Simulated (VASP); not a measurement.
# S (Im-3m) in VASP: a series of runs

Runs on S. Level: LDA. Tasks: single point.

Everything below comes from runs of VASP 6.6.1. Logs are shortened: lines on timing, memory, paths and dates and some standing lists are left out, and cuts for length are marked.

## Step 1: The cell of the first run

The structure is cubic, space group Im-3m (No. 229). The conventional cell has a = 2.969 Å, b = 2.969 Å, c = 2.969 Å, α = 90.00°, β = 90.00°, γ = 90.00°. Within 3.4 Å of S (site symmetry m-3m) lie 14 S at 2.57 to 2.97 Å.

This isn't the form of S at room conditions, which is orthorhombic, of S8 rings.

## Step 2: Single point, LDA

INCAR reads:

```
ALGO = Normal
EDIFF = 1E-6
ENCUT = 500
GGA_COMPAT = False
ISIF = 2
ISMEAR = -1
LASPH = True
LCHARG = False
LREAL = False
LWAVE = False
NBANDS = 9
NELM = 120
PREC = Accurate
SIGMA = 0.05
```

KPOINTS reads:

```
k-points
0
Gamma
  17 17 17
```

POSCAR reads:

```
S
1.0
   -1.4846037960      1.4846037960      1.4846037960
    1.4846037960     -1.4846037960      1.4846037960
    1.4846037960      1.4846037960     -1.4846037960
S
1
Direct
    0.0000000000      0.0000000000      0.0000000000
```

Potentials or basis: VASP PAW LDA potentials, release 64 (S).

Started as:

```
$ cat potpaw_LDA.64/S/POTCAR > POTCAR
$ mpirun -np 1 vasp_std > vasp.out
```

OUTCAR:

```text
EDIFF = 1E-6
   ENCUT = 500
   ISIF = 2
   ISMEAR = -1
   LASPH = True
   LREAL = False
   NELM = 120
   PREC = Accurate

 ion  position               nearest neighbor table
   1  0.000  0.000  0.000-

  LATTYP: Found a body centered cubic cell.
 ALAT       =     2.9692075920

  Lattice vectors:

 A1 = (  -1.4846037960,   1.4846037960,   1.4846037960)
 A2 = (   1.4846037960,  -1.4846037960,   1.4846037960)
 A3 = (   1.4846037960,   1.4846037960,  -1.4846037960)

Analysis of symmetry for initial positions (statically):
=====================================================================
 Subroutine PRICEL returns:
 Original cell was already a primitive cell.

 Routine SETGRP: Setting up the symmetry group for a
 body centered cubic supercell.

 Subroutine GETGRP returns: Found 48 space group operations
 (whereof 48 operations were pure point group operations)
 out of a pool of 48 trial point group operations.

The static configuration has the point symmetry O_h .

Analysis of symmetry for dynamics (positions and initial velocities):
=====================================================================
 Subroutine PRICEL returns:
 Original cell was already a primitive cell.

 Routine SETGRP: Setting up the symmetry group for a
 body centered cubic supercell.

 Subroutine GETGRP returns: Found 48 space group operations
 (whereof 48 operations were pure point group operations)
 out of a pool of 48 trial point group operations.

The dynamic configuration has the point symmetry O_h .

 Subroutine INISYM returns: Found 48 space group operations
 (whereof 48 operations are pure point group operations),
 and found     1 'primitive' translations

----------------------------------------------------------------------------------------

                                     Primitive cell

  volume of cell :      13.0886

  direct lattice vectors                    reciprocal lattice vectors
    -1.484603796  1.484603796  1.484603796     0.000000000  0.336790194  0.336790194
     1.484603796 -1.484603796  1.484603796     0.336790194  0.000000000  0.336790194
     1.484603796  1.484603796 -1.484603796     0.336790194  0.336790194  0.000000000

  length of vectors
     2.571409204  2.571409204  2.571409204     0.476293260  0.476293260  0.476293260

  position of ions in fractional coordinates (direct lattice)
     0.000000000  0.000000000  0.000000000

  ion indices of the primitive-cell ions
   primitive index   ion index
                 1           1

----------------------------------------------------------------------------------------

 KPOINTS: k-points

Automatic generation of k-mesh.
 Grid dimensions read from file:
 generate k-points for:   17   17   17

 Generating k-lattice:

  Cartesian coordinates                     Fractional coordinates (reciprocal lattice)
     0.000000000  0.019811188  0.019811188     0.058823529  0.000000000  0.000000000
     0.019811188  0.000000000  0.019811188     0.000000000  0.058823529  0.000000000
     0.019811188  0.019811188  0.000000000     0.000000000  0.000000000  0.058823529

  Length of vectors
     0.028017251  0.028017251  0.028017251

  Shift w.r.t. Gamma in fractional coordinates (k-lattice)
     0.000000000  0.000000000  0.000000000

 Subroutine IBZKPT returns following result:
 ===========================================

 Found    165 irreducible k-points:

 Following reciprocal coordinates:
            Coordinates               Weight
  0.000000  0.000000  0.000000      1.000000
  0.058824  0.000000  0.000000     12.000000
  0.117647  0.000000  0.000000     12.000000
  0.176471  0.000000  0.000000     12.000000
  0.235294  0.000000  0.000000     12.000000
  0.294118  0.000000  0.000000     12.000000
[... 16 lines left out ...]
  0.411765  0.117647 -0.000000     48.000000
  0.176471  0.176471  0.000000     24.000000
 [... further k-points ...]
   k-points           NKPTS =    165   k-points in BZ     NKDIM =    165   number of bands    NBANDS=      9
   number of dos      NEDOS =    301   number of ions     NIONS =      1
   total plane-waves  NPLWV =   8000
   dimension x,y,z NGX =    20 NGY =   20 NGZ =   20
   dimension x,y,z NGXF=    40 NGYF=   40 NGZF=   40
   ions per type =               1
   NGX,Y,Z   is equivalent  to a cutoff of  12.93, 12.93, 12.93 a.u.
   NGXF,Y,Z  is equivalent  to a cutoff of  25.86, 25.86, 25.86 a.u.
 SYSTEM =  unknown system
   PREC   = accura    normal or accurate (medium, high low for compatibility)
   ISTART =      0    job   : 0-new  1-cont  2-samecut
   ICHARG =      2    charge: 1-file 2-atom 10-const
   ISPIN  =      1    spin polarized calculation?
   LNONCOLLINEAR =      F non collinear calculations
   LSORBIT =      F    spin-orbit coupling
   LASPH  =      T    aspherical Exc in radial PAW
   ENCUT  =  500.0 eV  36.75 Ry    6.06 a.u.   4.69  4.69  4.69*2*pi/ulx,y,z
   NELM   =    120;   NELMIN=  2; NELMDL= -5     # of ELM steps
   EDIFF  = 0.1E-05   stopping-criterion for ELM
   LREAL  =      F    real-space projection
   EDIFFG = 0.1E-04   stopping-criterion for IOM
   NSW    =      0    number of steps for IOM
   IBRION =     -1    ionic relax: 0-MD 1-quasi-New 2-CG
   NFREE  =      0    steps in history (QN), initial steepest desc. (CG)
   ISIF   =      2    stress and relaxation
   ISYM   =      2    0-nonsym 1-usesym 2-fastsym
   POTIM  = 0.5000    time-step for ionic-motion
   TEBEG  =    0.0;   TEEND  =   0.0 temperature during run
   PSTRESS=    0.0 pullay stress
   NELECT =       6.0000    total number of electrons
   NUPDOWN=      -1.0000    fix difference up-down
   EMIN   =  10.00;   EMAX   =-10.00  energy-range for DOS
   EFERMI =   0.00;   METHOD = LEGACY
   ISMEAR =    -1;   SIGMA  =   0.05  broadening in eV -4-tet -1-fermi 0-gaus
   EFERMI_NEDOS =   21; number of points for ismear=-14 and -15
   IALGO  =     38    algorithm
   IMIX   =      4    mixing-type and parameters
     AMIX     =   0.40;   BMIX     =  1.00
     AMIX_MAG =   1.60;   BMIX_MAG =  1.00
  volume/ion in A,a.u.               =      13.09        88.33
  Fermi-wavevector in a.u.,A,eV,Ry     =   1.262296  2.385394 21.679418  1.593392
  Thomas-Fermi vector in A             =   2.395712
   LORBIT       =      0    0 simple, 1 ext, 2 COOP (PROOUT), +10 PAW based schemes
   GGA     = CA    functional components
   LHFCALC =     F    Hartree Fock is set to
   AEXX    =    0.0000 exact exchange contribution
   IVDW    =     0    specifies the selected vdW correction
   LEPSILON=     F    determine dielectric tensor
   LRPA    =     F    only Hartree local field effects (RPA)
 non-spin polarized calculation
  energy-cutoff  :      500.00
  volume of cell :       13.09
 maximum number of plane-waves:       350
   NGX =  9   NGY =  9   NGZ =  9

 number of electron       6.0000000 magnetization

 Free energy of the ion-electron system (eV)
  ---------------------------------------------------
  ext. energy  EPLUGINS =         0.00000000
  ---------------------------------------------------
  free energy    TOTEN  =        -3.79828999 eV

  energy without entropy =       -3.79376296  energy(sigma->0) =       -3.79602648

 E-fermi :  10.5568     XC(G=0): -12.2243

 val. band max:       10.4701203207   @ k =   0.1176   0.0588   0.0588
 cond. band min:      10.5596444716   @ k =   0.3529   0.1765   0.0588
 fundamental gap:      0.0895241508
 Fermi energy:        10.5568387663

 k-point     1 :       0.0000    0.0000    0.0000
  band No.  band energies     occupation
      1      -8.4055      2.00000
      2      14.7234      0.00000
      3      14.7234      0.00000
      4      14.7234      0.00000
      5      22.9381      0.00000
      6      22.9381      0.00000
      7      22.9381      0.00000
      8      27.1107      0.00000
      9      27.1107      0.00000

 k-point     2 :       0.0588    0.0000    0.0000
  band No.  band energies     occupation
      1      -8.3010      2.00000
      2      14.1816      0.00000
      3      14.4734      0.00000
      4      14.6813      0.00000
      5      22.6501      0.00000
      6      22.9389      0.00000
      7      23.3814      0.00000
      8      26.4821      0.00000
      9      27.0098      0.00000

 k-point     3 :       0.1176    0.0000    0.0000
  band No.  band energies     occupation
      1      -7.9884      2.00000
      2      12.7754      0.00000
      3      13.8579      0.00000
      4      14.5597      0.00000
      5      21.9407      0.00000
      6      22.5508      0.00000
      7      24.5746      0.00000
      8      25.8800      0.00000
      9      26.8399      0.00000

 k-point     4 :       0.1765    0.0000    0.0000
  band No.  band energies     occupation
      1      -7.4710      2.00000
      2      10.8854      0.00280
      3      13.1060      0.00000
      4      14.3728      0.00000
      5      21.0740      0.00000
      6      21.5880      0.00000
      7      26.0802      0.00000
      8      26.2806      0.00000
      9      26.8054      0.00000
[... 205 lines left out ...]
 k-point    22 :       0.3529    0.1176   -0.0000
  band No.  band energies     occupation
      1      -3.3806      2.00000
      2       3.0742      2.00000
      3       9.3485      2.00000
      4      12.5397      0.00000
      5      19.0859      0.00000
      6      20.8769      0.00000
      7      27.2438      0.00000
      8      29.9866      0.00000
      9      33.7048      0.00000

 k-point    23 :       0.4118    0.1176   -0.0000
  band No.  band energies     occupation
      1      -2.4546      2.00000
      2       1.8249      2.00000
      3       9.1426      2.00000
      4      12.4253      0.00000
      5      18.8975      0.00000
      6      20.7800      0.00000
      7      28.2561      0.00000
      8      29.3158      0.00000
      9      34.8227      0.00000

 k-point    24 :       0.1765    0.1765    0.0000
  band No.  band energies     occupation
      1      -5.6529      2.00000
      2       7.3478      2.00000
      3       9.8546      2.00000
      4      12.9468      0.00000
      5      20.3022      0.00000
      6      21.9149      0.00000
      7      26.0168      0.00000
      8      27.3716      0.00000
      9      30.4854      0.00000

 [... further k-points ...]

------------------------ aborting loop because EDIFF is reached ----------------------------------------

  FORCE on cell =-STRESS in cart. coord.  units (eV):
  Direction    XX          YY          ZZ          XY          YZ          ZX
  --------------------------------------------------------------------------------------
  -------------------------------------------------------------------------------------
  Total        1.2103194      1.2103194      1.2103194     -0.0000000     -0.0000000      0.0000000
  in kB      148.1558813    148.1558813    148.1558813     -0.0000000     -0.0000000      0.0000000
  external PRESSURE =     148.1558813 kB  Pullay stress =       0.0000000 kB

 VOLUME and BASIS-vectors are now :
 -----------------------------------------------------------------------------
  energy-cutoff  :      500.00
  volume of cell :       13.09
      direct lattice vectors                 reciprocal lattice vectors
    -1.484603796  1.484603796  1.484603796     0.000000000  0.336790194  0.336790194
     1.484603796 -1.484603796  1.484603796     0.336790194  0.000000000  0.336790194
     1.484603796  1.484603796 -1.484603796     0.336790194  0.336790194  0.000000000

 POSITION                                       TOTAL-FORCE (eV/Angst)
 -----------------------------------------------------------------------------------
      0.00000      0.00000      0.00000        -0.000000      0.000000      0.000000
 -----------------------------------------------------------------------------------
    total drift:                                0.000000      0.000000     -0.000000

  FREE ENERGIE OF THE ION-ELECTRON SYSTEM (eV)
  ---------------------------------------------------
  free  energy   TOTEN  =        -3.7982899910 eV

  energy  without entropy=       -3.7937629642  energy(sigma->0) =       -3.79602648
```

It took 24 s on 1 thread of Intel Xeon 8481C, shared host; peak memory 0.12 GiB.

What came out:

| Quantity | Value |
| --- | --- |
| Free energy | -3.7983 eV |
| Pressure | 14.8 GPa |
| Band gap on the k mesh | zero (bands 3 and 4 overlap by 9.23 eV) |

Caveat: the cell stands under pressure.

## Step 3: Single point, LDA

INCAR reads:

```
ALGO     = Normal         # electronic algorithm
EDIFF    = 1E-6           # SCF threshold, eV
ENCUT    = 500            # plane-wave cutoff, eV
GGA      = CA             # functional
GGA_COMPAT= F            
ISIF     = 2              # what is computed and relaxed
ISMEAR   = -1             # smearing method
LASPH    = T              # aspherical terms in the spheres
LCHARG   = F              # write CHGCAR
LREAL    = F              # projectors in reciprocal space
LWAVE    = F              # write WAVECAR
NBANDS   = 9              # bands
NELM     = 120            # most SCF steps
PREC     = Accurate       # precision mode
SIGMA    = 0.05           # smearing width, eV
```

KPOINTS is that of step 2.

POSCAR reads:

```
S
1.0
   -1.4843146817      1.4843146817      1.4843146817
    1.4843146817     -1.4843146817      1.4843146817
    1.4843146817      1.4843146817     -1.4843146817
S
1
Direct
    0.0000000000      0.0000000000      0.0000000000
```

Potentials or basis: VASP PAW LDA potentials, release 64 (S).

Started as:

```
$ cat potpaw_LDA.64/S/POTCAR > POTCAR
$ mpirun -np 1 vasp_std > vasp.out
```

OUTCAR:

```text
EDIFF = 1E-6
   ENCUT = 500
   GGA = CA
   ISIF = 2
   ISMEAR = -1
   LASPH = T
   LREAL = F
   NELM = 120
   PREC = Accurate

 ion  position               nearest neighbor table
   1  0.000  0.000  0.000-

  LATTYP: Found a body centered cubic cell.
 ALAT       =     2.9686293634

  Lattice vectors:

 A1 = (  -1.4843146817,   1.4843146817,   1.4843146817)
 A2 = (   1.4843146817,  -1.4843146817,   1.4843146817)
 A3 = (   1.4843146817,   1.4843146817,  -1.4843146817)

Analysis of symmetry for initial positions (statically):
=====================================================================
 Subroutine PRICEL returns:
 Original cell was already a primitive cell.

 Routine SETGRP: Setting up the symmetry group for a
 body centered cubic supercell.

 Subroutine GETGRP returns: Found 48 space group operations
 (whereof 48 operations were pure point group operations)
 out of a pool of 48 trial point group operations.

The static configuration has the point symmetry O_h .

Analysis of symmetry for dynamics (positions and initial velocities):
=====================================================================
 Subroutine PRICEL returns:
 Original cell was already a primitive cell.

 Routine SETGRP: Setting up the symmetry group for a
 body centered cubic supercell.

 Subroutine GETGRP returns: Found 48 space group operations
 (whereof 48 operations were pure point group operations)
 out of a pool of 48 trial point group operations.

The dynamic configuration has the point symmetry O_h .

 Subroutine INISYM returns: Found 48 space group operations
 (whereof 48 operations are pure point group operations),
 and found     1 'primitive' translations

----------------------------------------------------------------------------------------

                                     Primitive cell

[... 108 lines left out ...]
     AMIX_MAG =   1.60;   BMIX_MAG =  1.00
  volume/ion in A,a.u.               =      13.08        88.27
  Fermi-wavevector in a.u.,A,eV,Ry     =   1.262542  2.385859 21.687864  1.594013
  Thomas-Fermi vector in A             =   2.395945
   LORBIT       =      0    0 simple, 1 ext, 2 COOP (PROOUT), +10 PAW based schemes
   GGA     = CA    functional components
   LHFCALC =     F    Hartree Fock is set to
   AEXX    =    0.0000 exact exchange contribution
   IVDW    =     0    specifies the selected vdW correction
   LEPSILON=     F    determine dielectric tensor
   LRPA    =     F    only Hartree local field effects (RPA)
 non-spin polarized calculation
  energy-cutoff  :      500.00
  volume of cell :       13.08
 maximum number of plane-waves:       350
   NGX =  9   NGY =  9   NGZ =  9

 number of electron       6.0000000 magnetization

 Free energy of the ion-electron system (eV)
  ---------------------------------------------------
  ext. energy  EPLUGINS =         0.00000000
  ---------------------------------------------------
  free energy    TOTEN  =        -3.79757832 eV

  energy without entropy =       -3.79304601  energy(sigma->0) =       -3.79531216

 E-fermi :  10.5667     XC(G=0): -12.2270

 val. band max:       10.4814885890   @ k =   0.1176   0.0588   0.0588
 cond. band min:      10.5689860100   @ k =   0.3529   0.1765   0.0588
 fundamental gap:      0.0874974210
 Fermi energy:        10.5666804177

 k-point     1 :       0.0000    0.0000    0.0000
  band No.  band energies     occupation
      1      -8.4026      2.00000
      2      14.7374      0.00000
      3      14.7374      0.00000
      4      14.7374      0.00000
      5      22.9485      0.00000
      6      22.9485      0.00000
      7      22.9485      0.00000
      8      27.1229      0.00000
      9      27.1229      0.00000
[... 265 lines left out ...]
 k-point    24 :       0.1765    0.1765    0.0000
  band No.  band energies     occupation
      1      -5.6485      2.00000
      2       7.3575      2.00000
      3       9.8635      2.00000
      4      12.9587      0.00000
      5      20.3128      0.00000
      6      21.9267      0.00000
      7      26.0290      0.00000
      8      27.3860      0.00000
      9      30.5003      0.00000

 [... further k-points ...]

------------------------ aborting loop because EDIFF is reached ----------------------------------------

  FORCE on cell =-STRESS in cart. coord.  units (eV):
  Direction    XX          YY          ZZ          XY          YZ          ZX
  --------------------------------------------------------------------------------------
  -------------------------------------------------------------------------------------
  Total        1.2174355      1.2174355      1.2174355      0.0000000      0.0000000      0.0000000
  in kB      149.1140603    149.1140603    149.1140603      0.0000000      0.0000000      0.0000000
  external PRESSURE =     149.1140603 kB  Pullay stress =       0.0000000 kB

 VOLUME and BASIS-vectors are now :
 -----------------------------------------------------------------------------
  energy-cutoff  :      500.00
  volume of cell :       13.08
      direct lattice vectors                 reciprocal lattice vectors
    -1.484314682  1.484314682  1.484314682     0.000000000  0.336855794  0.336855794
     1.484314682 -1.484314682  1.484314682     0.336855794  0.000000000  0.336855794
     1.484314682  1.484314682 -1.484314682     0.336855794  0.336855794  0.000000000

 POSITION                                       TOTAL-FORCE (eV/Angst)
 -----------------------------------------------------------------------------------
      0.00000      0.00000      0.00000         0.000000      0.000000      0.000000
 -----------------------------------------------------------------------------------
    total drift:                                0.000000      0.000000     -0.000000

  FREE ENERGIE OF THE ION-ELECTRON SYSTEM (eV)
  ---------------------------------------------------
  free  energy   TOTEN  =        -3.7975783209 eV

  energy  without entropy=       -3.7930460078  energy(sigma->0) =       -3.79531216
```

OSZICAR:

```text
N       E                     dE             d eps       ncg     rms          rms(c)
DAV:   1     0.576319626994E+01    0.57632E+01   -0.29776E+03  3139   0.545E+02
DAV:   2    -0.361970243537E+01   -0.93829E+01   -0.90311E+01  4446   0.743E+01
DAV:   3    -0.379773014053E+01   -0.17803E+00   -0.17689E+00  3440   0.855E+00
DAV:   4    -0.379816675778E+01   -0.43662E-03   -0.43646E-03  3840   0.472E-01
DAV:   5    -0.379816717474E+01   -0.41696E-06   -0.41721E-06  3399   0.130E-02    0.111E+01
DAV:   6    -0.379762558456E+01    0.54159E-03   -0.89793E-04  3241   0.175E-01    0.662E+00
DAV:   7    -0.379760258342E+01    0.23001E-04   -0.13536E-03  3117   0.226E-01    0.760E-02
DAV:   8    -0.379757843513E+01    0.24148E-04   -0.72310E-05  3110   0.498E-02    0.166E-02
DAV:   9    -0.379757832089E+01    0.11423E-06   -0.25649E-06  3265   0.985E-03
   1 F= -.37975783E+01 E0= -.37953122E+01  d E =-.453231E-02
```

It took 7.1 s on 1 thread of Intel Xeon 8481C, shared host; peak memory 0.12 GiB.

What came out:

```yaml
Free_energy: -3.7976 eV
Pressure: 14.9 GPa
Band_gap_on_the_k_mesh: zero (bands 3 and 4 overlap by 9.24 eV)
```

Caveat: the cell stands under pressure.

The gap in the log of VASP goes by the Fermi energy; the results here count the filled bands.